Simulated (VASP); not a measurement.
Here is a VASP 6.6.1 calculation.

INCAR

```
  ALGO = Normal
  EDIFF = 1E-7
  EDIFFG = -0.08
  ENCUT = 500
  GGA = PE
  GGA_COMPAT = False
  IBRION = 2
  ISIF = 3
  ISMEAR = 0
  LASPH = True
  LCHARG = False
  LMAXMIX = 6
  LREAL = False
  LWAVE = False
  NELM = 200
  NELMIN = 4
  NSW = 36
  PREC = Accurate
  SIGMA = 0.2
```

File KPOINTS:

```
k-points
0
Gamma
  3 3 3
```

Contents of POSCAR:

```
HoSiI4
1.0
    7.0022180700      0.0000000000      0.0000000000
   -3.5011090400      6.0640987300      0.0000000000
    0.0000000000      0.0000000000      5.3389393500
Ho Si I
1 1 4
Direct
    0.6666666700      0.3333333300      0.0000000000
    0.0000000000      0.0000000000      0.0000000000
    0.3333333300      0.6666666700      0.0000000000
    0.6623906300      0.8311953100      0.5000000000
    0.1688046900      0.8311953100      0.5000000000
    0.1688046900      0.3376093700      0.5000000000
```

Potentials or basis: VASP PAW PBE potentials, release 64 (Ho_3, Si, I), 4f in core.

Launch:

```console
$ cat potpaw_PBE.64/Ho_3/POTCAR potpaw_PBE.64/Si/POTCAR potpaw_PBE.64/I/POTCAR > POTCAR
$ mpirun -np 1 vasp_std > vasp.out
```

(1) What does it give for the space group after relaxing (to 0.1 Å)?

(2) What does it give for the relaxed volume?

(3) Predict the band gap on the k mesh.

Results:

(1) P-6m2 (No. 187).

(2) 41.48 Å³/atom.

(3) zero (an odd number of electrons rules out a gap without spin polarisation).

Caveat: the k points lie up to 0.50 Å⁻¹ apart in the final cell, too coarse for converged energies and pressures of a metal; a cell axis changed by over 15 % at a fixed basis, so the end point is rough; spin-orbit coupling is left out, which moves the levels of the heavy elements; the 4f electrons are frozen in the core, so they carry no moment and show no levels; an odd number of electrons without spin polarisation forces a metal; a magnetic or distorted state may lie lower; the run has no spin polarisation.

The PBE cell relaxation behind this (6 atoms in its input) took 32 min of wall time on one MPI rank of AMD EPYC 7571. The host was shared with other jobs.
